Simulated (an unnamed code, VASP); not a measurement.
# One calculation of Sr, two programs

```xyz
1
Lattice="0.0000 2.9029 2.9029 2.9029 0.0000 2.9029 2.9029 2.9029 0.0000" Properties=species:S:1:pos:R:3 pbc="T T T"
Sr    0.0000    0.0000    0.0000
```

Alike in both runs: task single point; functional LDA; k mesh 9 × 9 × 9; no spin polarisation.

|  | VASP | unnamed code |
| --- | --- | --- |
| version | VASP 6.6.1 | unnamed code |
| potentials or method | VASP PAW LDA potentials, release 64 (Sr_sv), cutoff 500 eV | plane waves (420 eV) with PAW, scalar-relativistic |
| occupations | methfessel-paxton of order 1, width 0.01 eV | cold, width 0.01 eV |
| valence electrons in the cell | 10 | 10 |

|  | VASP | unnamed code | unnamed code less VASP |
| --- | --- | --- | --- |
| pressure (GPa) | 0.0 | 0.0 | 0.00 |

LDA's correlation is that of Perdew and Zunger in VASP and of Perdew and Wang (1992) in the unnamed code.

Time and hardware:

|  | VASP | unnamed code |
| --- | --- | --- |
| wall time | not given | 0.65 s |
| run on | 1 core | 2 threads |
| processor | Intel Xeon 8259CL | Arm Neoverse V1 |
| launch command | `mpirun -np 1 vasp_std > vasp.out` | `dft run input.yaml --threads 2 --pin off --max-ram 5120MiB --backend cpu --events-out ev --progress --plain --runs-dir out` |

Each run was timed once on a host shared with other jobs, which can slow it. A run may also have computed things that aren't shown. The unnamed code was a development build.
